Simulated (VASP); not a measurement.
# TiMo4 (I4/mmm) in VASP: single point with PBE

Aim: the single point of TiMo4 with PBE.

Everything below comes from runs of VASP 6.6.1. Logs are shortened: lines on timing, memory, paths and dates and some standing lists are left out, and cuts for length are marked.

**1. The cell of the first run**

It takes space group I4/mmm (No. 139, tetragonal). The conventional cell has a = 4.772 Å, b = 4.772 Å, c = 7.675 Å, α = 90.00°, β = 90.00°, γ = 90.00°. Ti (site symmetry 4/mmm) has 6 Mo at 2.39 to 2.48 Å within 3.2 Å. Mo (site symmetry 4mm) has 1 Ti at 2.48 Å and 5 Mo at 2.71 to 2.74 Å within 3.3 Å. Within 3.2 Å of Mo (site symmetry mmm) lie 2 Ti at 2.39 Å and 4 Mo at 2.74 Å.

The cell was generated, and may not be a known phase.

**2. Single point, PBE**

File INCAR:

```
SYSTEM = TiMo4
PREC = Accurate
ENCUT = 500
EDIFF = 1E-6
ISMEAR = 0
SIGMA = 0.2
LREAL = .FALSE.
LASPH = .TRUE.
NELM = 120
ALGO = Normal
ISIF = 2
LWAVE = .FALSE.
LCHARG = .TRUE.
GGA = PE
LELF = .TRUE.
LVHAR = .TRUE.
NBANDS = 42
GGA_COMPAT = .FALSE.
```

File KPOINTS:

```
Automatic mesh
0
G
  5 5 5
  0 0 0
```

File POSCAR:

```
TiMo4
1.0
   -2.3861746965      2.3861746965      3.8374539145
    2.3861746965     -2.3861746965      3.8374539145
    2.3861746965      2.3861746965     -3.8374539145
Ti Mo
1 4
Direct
    0.0000000000      0.0000000000      0.0000000000
    0.3235388353      0.3235388353      0.0000000000
    0.6764611647      0.6764611647      0.0000000000
    0.5000000000      0.0000000000      0.5000000000
    0.0000000000      0.5000000000      0.5000000000
```

Potentials or basis: VASP PAW PBE potentials, release 64 (Ti_sv, Mo_sv).

Started as:

```console
> cat potpaw_PBE.64/Ti_sv/POTCAR potpaw_PBE.64/Mo_sv/POTCAR > POTCAR
> mpirun -np 1 vasp_std > vasp.out
```

OUTCAR:

```text
SYSTEM = TiMo4
   PREC = Accurate
   ENCUT = 500
   EDIFF = 1E-6
   ISMEAR = 0
   LREAL = .FALSE.
   LASPH = .TRUE.
   NELM = 120
   ISIF = 2
   GGA = PE

 ion  position               nearest neighbor table
   1  0.000  0.000  0.000-   4 2.39   5 2.39   5 2.39   4 2.39   2 2.48   3 2.48
   2  0.324  0.324  0.000-   1 2.48   3 2.71   5 2.74   4 2.74   4 2.74   5 2.74   4 3.44   5 3.44
                             5 3.44   4 3.44
   3  0.676  0.676  0.000-   1 2.48   2 2.71   4 2.74   5 2.74   4 2.74   5 2.74   4 3.44   5 3.44
                             4 3.44   5 3.44
   4  0.500  0.000  0.500-   1 2.39   1 2.39   2 2.74   3 2.74   2 2.74   3 2.74   5 3.37   5 3.37
                             5 3.37   5 3.37   3 3.44   2 3.44   3 3.44   2 3.44
   5  0.000  0.500  0.500-   1 2.39   1 2.39   2 2.74   3 2.74   3 2.74   2 2.74   4 3.37   4 3.37
                             4 3.37   4 3.37   3 3.44   2 3.44   3 3.44   2 3.44

  LATTYP: Found a body centered tetragonal cell.
 ALAT       =     4.7723493930
 C/A-ratio  =     1.6082032552

  Lattice vectors:

 A1 = (  -2.3861746965,   2.3861746965,   3.8374539145)
 A2 = (   2.3861746965,  -2.3861746965,   3.8374539145)
 A3 = (   2.3861746965,   2.3861746965,  -3.8374539145)

Analysis of symmetry for initial positions (statically):
=====================================================================
 Subroutine PRICEL returns:
 Original cell was already a primitive cell.

 Routine SETGRP: Setting up the symmetry group for a
 body centered tetragonal supercell.

 Subroutine GETGRP returns: Found 16 space group operations
 (whereof 16 operations were pure point group operations)
 out of a pool of 16 trial point group operations.

The static configuration has the point symmetry D_4h.

Analysis of symmetry for dynamics (positions and initial velocities):
=====================================================================
 Subroutine PRICEL returns:
 Original cell was already a primitive cell.

 Routine SETGRP: Setting up the symmetry group for a
 body centered tetragonal supercell.

 Subroutine GETGRP returns: Found 16 space group operations
 (whereof 16 operations were pure point group operations)
 out of a pool of 16 trial point group operations.

The dynamic configuration has the point symmetry D_4h.

 Subroutine INISYM returns: Found 16 space group operations
 (whereof 16 operations are pure point group operations),
 and found     1 'primitive' translations

----------------------------------------------------------------------------------------

                                     Primitive cell

  volume of cell :      87.3992

  direct lattice vectors                    reciprocal lattice vectors
    -2.386174696  2.386174696  3.837453915     0.000000000  0.209540400  0.130294724
     2.386174696 -2.386174696  3.837453915     0.209540400  0.000000000  0.130294724
     2.386174696  2.386174696 -3.837453915     0.209540400  0.209540400  0.000000000

  length of vectors
     5.110157719  5.110157719  5.110157719     0.246746620  0.246746620  0.296334875

  position of ions in fractional coordinates (direct lattice)
     0.000000000  0.000000000  0.000000000
     0.323538835  0.323538835  0.000000000
     0.676461165  0.676461165  0.000000000
     0.500000000  0.000000000  0.500000000
     0.000000000  0.500000000  0.500000000

  ion indices of the primitive-cell ions
   primitive index   ion index
                 1           1
                 2           2
                 3           3
                 4           4
                 5           5

----------------------------------------------------------------------------------------

 KPOINTS: Automatic mesh

Automatic generation of k-mesh.
 Grid dimensions read from file:
 generate k-points for:    5    5    5

 Generating k-lattice:

  Cartesian coordinates                     Fractional coordinates (reciprocal lattice)
     0.000000000  0.041908080  0.026058945     0.200000000  0.000000000 -0.000000000
     0.041908080  0.000000000  0.026058945     0.000000000  0.200000000 -0.000000000
     0.041908080  0.041908080  0.000000000     0.000000000  0.000000000  0.200000000

  Length of vectors
     0.049349324  0.049349324  0.059266975

  Shift w.r.t. Gamma in fractional coordinates (k-lattice)
     0.000000000  0.000000000  0.000000000

 Subroutine IBZKPT returns following result:
 ===========================================

 Found     18 irreducible k-points:

 Following reciprocal coordinates:
            Coordinates               Weight
  0.000000  0.000000  0.000000      1.000000
  0.200000  0.000000  0.000000      8.000000
  0.400000  0.000000  0.000000      8.000000
  0.200000  0.200000  0.000000      8.000000
  0.400000  0.200000  0.000000     16.000000
 -0.400000  0.200000 -0.000000     16.000000
[... 10 lines left out ...]
 -0.400000  0.400000  0.400000      4.000000
 -0.400000 -0.400000  0.400000      2.000000
   k-points           NKPTS =     18   k-points in BZ     NKDIM =     18   number of bands    NBANDS=     42
   number of dos      NEDOS =    301   number of ions     NIONS =      5
   total plane-waves  NPLWV =  64000
   dimension x,y,z NGX =    40 NGY =   40 NGZ =   40
   dimension x,y,z NGXF=    80 NGYF=   80 NGZF=   80
   ions per type =               1   4
   NGX,Y,Z   is equivalent  to a cutoff of  13.01, 13.01, 13.01 a.u.
   NGXF,Y,Z  is equivalent  to a cutoff of  26.03, 26.03, 26.03 a.u.
 SYSTEM =  TiMo4
   PREC   = accura    normal or accurate (medium, high low for compatibility)
   ISTART =      0    job   : 0-new  1-cont  2-samecut
   ICHARG =      2    charge: 1-file 2-atom 10-const
   ISPIN  =      1    spin polarized calculation?
   LNONCOLLINEAR =      F non collinear calculations
   LSORBIT =      F    spin-orbit coupling
   LASPH  =      T    aspherical Exc in radial PAW
   ENCUT  =  500.0 eV  36.75 Ry    6.06 a.u.   9.32  9.32  9.32*2*pi/ulx,y,z
   NELM   =    120;   NELMIN=  2; NELMDL= -5     # of ELM steps
   EDIFF  = 0.1E-05   stopping-criterion for ELM
   LREAL  =      F    real-space projection
   EDIFFG = 0.1E-04   stopping-criterion for IOM
   NSW    =      0    number of steps for IOM
   IBRION =     -1    ionic relax: 0-MD 1-quasi-New 2-CG
   NFREE  =      0    steps in history (QN), initial steepest desc. (CG)
   ISIF   =      2    stress and relaxation
   ISYM   =      2    0-nonsym 1-usesym 2-fastsym
   POTIM  = 0.5000    time-step for ionic-motion
   TEBEG  =    0.0;   TEEND  =   0.0 temperature during run
   PSTRESS=    0.0 pullay stress
   NELECT =      68.0000    total number of electrons
   NUPDOWN=      -1.0000    fix difference up-down
   EMIN   =  10.00;   EMAX   =-10.00  energy-range for DOS
   EFERMI =   0.00;   METHOD = LEGACY
   ISMEAR =     0;   SIGMA  =   0.20  broadening in eV -4-tet -1-fermi 0-gaus
   EFERMI_NEDOS =   21; number of points for ismear=-14 and -15
   IALGO  =     38    algorithm
   IMIX   =      4    mixing-type and parameters
     AMIX     =   0.40;   BMIX     =  1.00
     AMIX_MAG =   1.60;   BMIX_MAG =  1.00
  volume/ion in A,a.u.               =      17.48       117.96
  Fermi-wavevector in a.u.,A,eV,Ry     =   1.505712  2.845383 30.846703  2.267169
  Thomas-Fermi vector in A             =   2.616525
   LORBIT       =      0    0 simple, 1 ext, 2 COOP (PROOUT), +10 PAW based schemes
   GGA     = PE    functional components
   LHFCALC =     F    Hartree Fock is set to
   AEXX    =    0.0000 exact exchange contribution
   IVDW    =     0    specifies the selected vdW correction
   LEPSILON=     F    determine dielectric tensor
   LRPA    =     F    only Hartree local field effects (RPA)
 non-spin polarized calculation
 Gauss-broadening in eV      SIGMA  =   0.20
  energy-cutoff  :      500.00
  volume of cell :       87.40
 maximum number of plane-waves:      2253
 NGX is ok and might be reduce to    40

 number of electron      68.0000004 magnetization

 Free energy of the ion-electron system (eV)
  ---------------------------------------------------
  ext. energy  EPLUGINS =         0.00000000
  ---------------------------------------------------
  free energy    TOTEN  =       -46.73046717 eV

  energy without entropy =      -46.65168595  energy(sigma->0) =      -46.69107656

 E-fermi :  10.0878     XC(G=0): -12.3712

 val. band max:       10.0541119472   @ k =  -0.4000   0.4000   0.4000
 cond. band min:      10.1531971069   @ k =   0.2000   0.0000   0.0000
 fundamental gap:      0.0990851597
 Fermi energy:        10.0878003782

 k-point     1 :       0.0000    0.0000    0.0000
  band No.  band energies     occupation
      1     -50.9436      2.00000
      2     -50.8318      2.00000
      3     -50.6075      2.00000
      4     -50.5949      2.00000
      5     -45.8743      2.00000
      6     -25.3530      2.00000
[... 34 lines left out ...]
     41      12.0338      0.00000
     42      13.8200      0.00000

 k-point     2 :       0.2000    0.0000    0.0000
  band No.  band energies     occupation
      1     -50.9342      2.00000
      2     -50.8333      2.00000
      3     -50.6108      2.00000
      4     -50.5983      2.00000
      5     -45.8789      2.00000
      6     -25.3776      2.00000
[... 34 lines left out ...]
     41      11.8794      0.00000
     42      13.4831      0.00000

 k-point     3 :       0.4000    0.0000    0.0000
  band No.  band energies     occupation
      1     -50.9178      2.00000
      2     -50.8361      2.00000
      3     -50.6212      2.00000
      4     -50.5997      2.00000
      5     -45.8863      2.00000
      6     -25.4279      2.00000
[... 34 lines left out ...]
     41      12.0667      0.00000
     42      12.6744      0.00000

 k-point     4 :       0.2000    0.2000    0.0000
  band No.  band energies     occupation
      1     -50.9234      2.00000
      2     -50.8355      2.00000
      3     -50.6116      2.00000
      4     -50.6051      2.00000
      5     -45.8835      2.00000
      6     -25.4598      2.00000
[... 574 lines left out ...]
     41      11.8545      0.00000
     42      13.0778      0.00000

 k-point    17 :      -0.4000    0.4000    0.4000
  band No.  band energies     occupation
      1     -50.9200      2.00000
      2     -50.8384      2.00000
      3     -50.6136      2.00000
      4     -50.6053      2.00000
      5     -45.8786      2.00000
      6     -25.4322      2.00000
[... 34 lines left out ...]
     41      12.0228      0.00000
     42      12.7397      0.00000

 k-point    18 :      -0.4000   -0.4000    0.4000
  band No.  band energies     occupation
      1     -50.9260      2.00000
      2     -50.8387      2.00000
      3     -50.6085      2.00000
      4     -50.6054      2.00000
      5     -45.8739      2.00000
      6     -25.4469      2.00000
[... 34 lines left out ...]
     41      11.8411      0.00000
     42      12.1917      0.00000

------------------------ aborting loop because EDIFF is reached ----------------------------------------

  FORCE on cell =-STRESS in cart. coord.  units (eV):
  Direction    XX          YY          ZZ          XY          YZ          ZX
  --------------------------------------------------------------------------------------
  -------------------------------------------------------------------------------------
  Total        0.3134636      0.3134636      0.1653835      0.0000000      0.0000000      0.0000000
  in kB        5.7463233      5.7463233      3.0317623      0.0000000      0.0000000      0.0000000
  external PRESSURE =       4.8414696 kB  Pullay stress =       0.0000000 kB

 VOLUME and BASIS-vectors are now :
 -----------------------------------------------------------------------------
  energy-cutoff  :      500.00
  volume of cell :       87.40
      direct lattice vectors                 reciprocal lattice vectors
    -2.386174696  2.386174696  3.837453915     0.000000000  0.209540400  0.130294724
     2.386174696 -2.386174696  3.837453915     0.209540400  0.000000000  0.130294724
     2.386174696  2.386174696 -3.837453915     0.209540400  0.209540400  0.000000000

 POSITION                                       TOTAL-FORCE (eV/Angst)
 -----------------------------------------------------------------------------------
      0.00000      0.00000      0.00000        -0.000000     -0.000000     -0.000000
      0.00000      0.00000      2.48313         0.000000      0.000000     -0.019679
      0.00000      0.00000      5.19178         0.000000      0.000000      0.019679
      0.00000      2.38617      0.00000        -0.000000     -0.000000     -0.000000
      2.38617      0.00000      0.00000        -0.000000     -0.000000      0.000000
 -----------------------------------------------------------------------------------
    total drift:                                0.000000     -0.000000      0.000000

  FREE ENERGIE OF THE ION-ELECTRON SYSTEM (eV)
  ---------------------------------------------------
  free  energy   TOTEN  =       -46.7304671653 eV

  energy  without entropy=      -46.6516859485  energy(sigma->0) =      -46.69107656
```

Run time: 53 s. Hardware: 1 thread of Intel Xeon 8481C, shared host; peak memory 0.26 GiB.

Results:

```
Free energy            : -46.7305 eV
Pressure               : 0.5 GPa
Largest force          : 0.020 eV/Å
Band gap on the k mesh : zero (bands 34 and 35 overlap by 0.66 eV)
```

Forces in eV/Å, atoms in the order of the input:
```
Ti   0.000  0.000  0.000
Mo   0.000  0.000 -0.020
Mo   0.000  0.000  0.020
Mo   0.000  0.000  0.000
Mo   0.000  0.000  0.000
```

Stress tensor (GPa, compression positive):
```
0.57 0.00 0.00
0.00 0.57 0.00
0.00 0.00 0.30
```

Levels at points of the mesh, in eV from the Fermi level:
| k point | band 30 | band 31 | band 32 | band 33 | band 34 | band 35 | band 36 | band 37 | band 38 | band 39 |
| --- | --- | --- | --- | --- | --- | --- | --- | --- | --- | --- |
| (0.00, 0.00, 0.00) | -1.69 | -0.94 | -0.89 | -0.89 | -0.55 | 0.15 | 0.65 | 1.08 | 1.29 | 1.78 |

The gap in the log of VASP goes by the Fermi energy; the results here count the filled bands.